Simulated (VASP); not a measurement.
# Li (R-3m) in VASP: single point with LDA

Aim: the single point of Li with LDA.

All numbers are computed with VASP 6.6.1; they aren't measurements. Logs are shortened: lines on timing, memory, paths and dates and some standing lists are left out, and cuts for length are marked.

### 1 The cell of the first run

Symmetry: R-3m, No. 166, trigonal system. Conventional cell: a = 5.071 Å, b = 5.071 Å, c = 2.888 Å, α = 90.00°, β = 90.00°, γ = 120.00°. Within 3.8 Å of Li (site symmetry -3m) lie 14 Li at 2.89 to 3.50 Å.

### 2 Single point, LDA

INCAR reads:

```
SYSTEM = Li
PREC = Accurate
ENCUT = 520
EDIFF = 1E-6
ISMEAR = 0
SIGMA = 0.15
LREAL = .FALSE.
LASPH = .TRUE.
NELM = 80
ALGO = Fast
ISIF = 2
LWAVE = .FALSE.
LCHARG = .TRUE.
GGA = CA
LELF = .TRUE.
LVHAR = .TRUE.
NBANDS = 8
```

KPOINTS reads:

```
Automatic mesh
0
G
  22 22 22
  0 0 0
```

POSCAR reads:

```
Li
1.0
   -1.8346822244      1.7510159341      1.7510159341
    1.7510159341     -1.8346822244      1.7510159341
    1.7510159341      1.7510159341     -1.8346822244
Li
1
Direct
    0.0000000000      0.0000000000      0.0000000000
```

Potentials or basis: VASP PAW LDA potentials, release 64 (Li_sv).

The run is started by

```bash
$ cat potpaw_LDA.64/Li_sv/POTCAR > POTCAR
$ mpirun -np 1 vasp_std > vasp.out
```

OUTCAR:

```text
SYSTEM = Li
   PREC = Accurate
   ENCUT = 520
   EDIFF = 1E-6
   ISMEAR = 0
   LREAL = .FALSE.
   LASPH = .TRUE.
   NELM = 80
   ISIF = 2
   GGA = CA

 ion  position               nearest neighbor table
   1  0.000  0.000  0.000-

  LATTYP: Found a trigonal (rhomboedric) cell.
 ALAT       =     3.0819105223
 COS(alpha) =    -0.3536531715

  Lattice vectors:

 A1 = (  -1.8346822244,   1.7510159341,   1.7510159341)
 A2 = (   1.7510159341,  -1.8346822244,   1.7510159341)
 A3 = (   1.7510159341,   1.7510159341,  -1.8346822244)

Analysis of symmetry for initial positions (statically):
=====================================================================
 Subroutine PRICEL returns:
 Original cell was already a primitive cell.

 Routine SETGRP: Setting up the symmetry group for a
 trigonal (rhombohedral) supercell.

 Subroutine GETGRP returns: Found 12 space group operations
 (whereof 12 operations were pure point group operations)
 out of a pool of 12 trial point group operations.

The static configuration has the point symmetry D_3d.

Analysis of symmetry for dynamics (positions and initial velocities):
=====================================================================
 Subroutine PRICEL returns:
 Original cell was already a primitive cell.

 Routine SETGRP: Setting up the symmetry group for a
 trigonal (rhombohedral) supercell.

 Subroutine GETGRP returns: Found 12 space group operations
 (whereof 12 operations were pure point group operations)
 out of a pool of 12 trial point group operations.

The dynamic configuration has the point symmetry D_3d.

 Subroutine INISYM returns: Found 12 space group operations
 (whereof 12 operations are pure point group operations),
 and found     1 'primitive' translations

----------------------------------------------------------------------------------------

                                     Primitive cell

  volume of cell :      21.4375

  direct lattice vectors                    reciprocal lattice vectors
    -1.834682224  1.751015934  1.751015934     0.013994265  0.292879982  0.292879982
     1.751015934 -1.834682224  1.751015934     0.292879982  0.013994265  0.292879982
     1.751015934  1.751015934 -1.834682224     0.292879982  0.292879982  0.013994265

  length of vectors
     3.081910522  3.081910522  3.081910522     0.414431185  0.414431185  0.414431185

  position of ions in fractional coordinates (direct lattice)
     0.000000000  0.000000000  0.000000000

  ion indices of the primitive-cell ions
   primitive index   ion index
                 1           1

----------------------------------------------------------------------------------------

 KPOINTS: Automatic mesh

Automatic generation of k-mesh.
 Grid dimensions read from file:
 generate k-points for:   22   22   22

 Generating k-lattice:

  Cartesian coordinates                     Fractional coordinates (reciprocal lattice)
     0.000636103  0.013312726  0.013312726     0.045454545  0.000000000  0.000000000
     0.013312726  0.000636103  0.013312726     0.000000000  0.045454545  0.000000000
     0.013312726  0.013312726  0.000636103     0.000000000  0.000000000  0.045454545

  Length of vectors
     0.018837781  0.018837781  0.018837781

  Shift w.r.t. Gamma in fractional coordinates (k-lattice)
     0.000000000  0.000000000  0.000000000

 Subroutine IBZKPT returns following result:
 ===========================================

 Found   1024 irreducible k-points:

 Following reciprocal coordinates:
            Coordinates               Weight
  0.000000  0.000000  0.000000      1.000000
  0.045455 -0.000000 -0.000000      6.000000
  0.090909 -0.000000 -0.000000      6.000000
  0.136364 -0.000000 -0.000000      6.000000
  0.181818  0.000000  0.000000      6.000000
  0.227273 -0.000000 -0.000000      6.000000
[... 16 lines left out ...]
  0.500000  0.045455 -0.000000     12.000000
 -0.454545  0.045455  0.000000     12.000000
 [... further k-points ...]
   k-points           NKPTS =   1024   k-points in BZ     NKDIM =   1024   number of bands    NBANDS=      8
   number of dos      NEDOS =    301   number of ions     NIONS =      1
   total plane-waves  NPLWV =  13824
   dimension x,y,z NGX =    24 NGY =   24 NGZ =   24
   dimension x,y,z NGXF=    48 NGYF=   48 NGZF=   48
   ions per type =               1
   NGX,Y,Z   is equivalent  to a cutoff of  12.95, 12.95, 12.95 a.u.
   NGXF,Y,Z  is equivalent  to a cutoff of  25.89, 25.89, 25.89 a.u.
 SYSTEM =  Li
   PREC   = accura    normal or accurate (medium, high low for compatibility)
   ISTART =      0    job   : 0-new  1-cont  2-samecut
   ICHARG =      2    charge: 1-file 2-atom 10-const
   ISPIN  =      1    spin polarized calculation?
   LNONCOLLINEAR =      F non collinear calculations
   LSORBIT =      F    spin-orbit coupling
   LASPH  =      T    aspherical Exc in radial PAW
   ENCUT  =  520.0 eV  38.22 Ry    6.18 a.u.   5.73  5.73  5.73*2*pi/ulx,y,z
   NELM   =     80;   NELMIN=  2; NELMDL= -5     # of ELM steps
   EDIFF  = 0.1E-05   stopping-criterion for ELM
   LREAL  =      F    real-space projection
   EDIFFG = 0.1E-04   stopping-criterion for IOM
   NSW    =      0    number of steps for IOM
   IBRION =     -1    ionic relax: 0-MD 1-quasi-New 2-CG
   NFREE  =      0    steps in history (QN), initial steepest desc. (CG)
   ISIF   =      2    stress and relaxation
   ISYM   =      2    0-nonsym 1-usesym 2-fastsym
   POTIM  = 0.5000    time-step for ionic-motion
   TEBEG  =    0.0;   TEEND  =   0.0 temperature during run
   PSTRESS=    0.0 pullay stress
   NELECT =       3.0000    total number of electrons
   NUPDOWN=      -1.0000    fix difference up-down
   EMIN   =  10.00;   EMAX   =-10.00  energy-range for DOS
   EFERMI =   0.00;   METHOD = LEGACY
   ISMEAR =     0;   SIGMA  =   0.15  broadening in eV -4-tet -1-fermi 0-gaus
   EFERMI_NEDOS =   21; number of points for ismear=-14 and -15
   IALGO  =     68    algorithm
   IMIX   =      4    mixing-type and parameters
     AMIX     =   0.40;   BMIX     =  1.00
     AMIX_MAG =   1.60;   BMIX_MAG =  1.00
  volume/ion in A,a.u.               =      21.44       144.67
  Fermi-wavevector in a.u.,A,eV,Ry     =   0.849944  1.606162  9.828924  0.722406
  Thomas-Fermi vector in A             =   1.965845
   LORBIT       =      0    0 simple, 1 ext, 2 COOP (PROOUT), +10 PAW based schemes
   GGA     = CA    functional components
   LHFCALC =     F    Hartree Fock is set to
   AEXX    =    0.0000 exact exchange contribution
   IVDW    =     0    specifies the selected vdW correction
   LEPSILON=     F    determine dielectric tensor
   LRPA    =     F    only Hartree local field effects (RPA)
 non-spin polarized calculation
 RMM-DIIS sequential band-by-band and
 Gauss-broadening in eV      SIGMA  =   0.15
  energy-cutoff  :      520.00
  volume of cell :       21.44
 maximum number of plane-waves:       592
   NGX = 11   NGY = 11   NGZ = 11

 number of electron       3.0000005 magnetization

 Free energy of the ion-electron system (eV)
  ---------------------------------------------------
  ext. energy  EPLUGINS =         0.00000000
  ---------------------------------------------------
  free energy    TOTEN  =        -2.02992087 eV

  energy without entropy =       -2.02418975  energy(sigma->0) =       -2.02705531

 E-fermi :   0.4613     XC(G=0):  -7.0044

 val. band max:        0.4526100480   @ k =  -0.2727  -0.3182   0.2273
 cond. band min:       0.4626155137   @ k =   0.2727   0.1364   0.0909
 fundamental gap:      0.0100054657
 Fermi energy:         0.4613463587

 k-point     1 :       0.0000    0.0000    0.0000
  band No.  band energies     occupation
      1     -45.3006      2.00000
      2      -2.9766      2.00000
      3      13.6911      0.00000
      4      13.6911      0.00000
      5      15.0758      0.00000
      6      18.4789      0.00000
      7      18.4789      0.00000
      8      18.8463      0.00000

 k-point     2 :       0.0455   -0.0000   -0.0000
  band No.  band energies     occupation
      1     -45.3002      2.00000
      2      -2.9369      2.00000
      3      13.5614      0.00000
      4      13.6482      0.00000
      5      14.7699      0.00000
      6      18.0327      0.00000
      7      18.6185      0.00000
      8      18.9802      0.00000

 k-point     3 :       0.0909   -0.0000   -0.0000
  band No.  band energies     occupation
      1     -45.2989      2.00000
      2      -2.8177      2.00000
      3      13.2046      0.00000
      4      13.5168      0.00000
      5      13.9783      0.00000
      6      17.3924      0.00000
      7      17.9186      0.00000
      8      19.0012      0.00000

 k-point     4 :       0.1364   -0.0000   -0.0000
  band No.  band energies     occupation
      1     -45.2969      2.00000
      2      -2.6191      2.00000
      3      12.6925      0.00000
      4      12.8521      0.00000
      5      13.2980      0.00000
      6      16.7571      0.00000
      7      17.0270      0.00000
      8      18.5774      0.00000

 k-point     5 :       0.1818    0.0000    0.0000
  band No.  band energies     occupation
      1     -45.2945      2.00000
      2      -2.3411      2.00000
      3      11.4813      0.00000
      4      12.1590      0.00000
      5      13.0112      0.00000
      6      16.1040      0.00000
      7      16.5231      0.00000
      8      18.3762      0.00000
[... 177 lines left out ...]
 k-point    22 :       0.4545    0.0455   -0.0000
  band No.  band energies     occupation
      1     -45.2795      2.00000
      2       0.8849      0.00007
      3       3.9586      0.00000
      4       9.8376      0.00000
      5      11.2022      0.00000
      6      13.9757      0.00000
      7      16.5841      0.00000
      8      21.4521      0.00000

 k-point    23 :       0.5000    0.0455   -0.0000
  band No.  band energies     occupation
      1     -45.2796      2.00000
      2       0.8644      0.00014
      3       3.9827      0.00000
      4       9.8231      0.00000
      5      11.1339      0.00000
      6      14.0547      0.00000
      7      16.6138      0.00000
      8      21.4218      0.00000

 k-point    24 :      -0.4545    0.0455    0.0000
  band No.  band energies     occupation
      1     -45.2806      2.00000
      2       0.4198      1.30471
      3       4.6218      0.00000
      4       9.9023      0.00000
      5      11.1502      0.00000
      6      14.2328      0.00000
      7      16.5756      0.00000
      8      20.8716      0.00000

 [... further k-points ...]

------------------------ aborting loop because EDIFF is reached ----------------------------------------

  FORCE on cell =-STRESS in cart. coord.  units (eV):
  Direction    XX          YY          ZZ          XY          YZ          ZX
  --------------------------------------------------------------------------------------
  -------------------------------------------------------------------------------------
  Total       -0.2085899     -0.2085899     -0.2085899      0.0774773      0.0774773      0.0774773
  in kB      -15.5894144    -15.5894144    -15.5894144      5.7904333      5.7904333      5.7904333
  external PRESSURE =     -15.5894144 kB  Pullay stress =       0.0000000 kB

 VOLUME and BASIS-vectors are now :
 -----------------------------------------------------------------------------
  energy-cutoff  :      520.00
  volume of cell :       21.44
      direct lattice vectors                 reciprocal lattice vectors
    -1.834682224  1.751015934  1.751015934     0.013994265  0.292879982  0.292879982
     1.751015934 -1.834682224  1.751015934     0.292879982  0.013994265  0.292879982
     1.751015934  1.751015934 -1.834682224     0.292879982  0.292879982  0.013994265

 POSITION                                       TOTAL-FORCE (eV/Angst)
 -----------------------------------------------------------------------------------
      0.00000      0.00000      0.00000        -0.000000     -0.000000      0.000000
 -----------------------------------------------------------------------------------
    total drift:                               -0.000000      0.000000      0.000000

  FREE ENERGIE OF THE ION-ELECTRON SYSTEM (eV)
  ---------------------------------------------------
  free  energy   TOTEN  =        -2.0299208748 eV

  energy  without entropy=       -2.0241897527  energy(sigma->0) =       -2.02705531
```

It took 51 s on 1 thread of Intel Xeon 6975P-C (Granite Rapids), shared host; peak memory 0.23 GiB.

Results:

| Quantity | Value |
| --- | --- |
| Free energy | -2.0299 eV |
| Band gap on the k mesh | zero (an odd number of electrons rules out a gap without spin polarisation) |

Caveat: the cutoff is under 1.25 times the usual one of these potentials, so pressure, stress and relaxed cells hold a basis-set (Pulay) error.
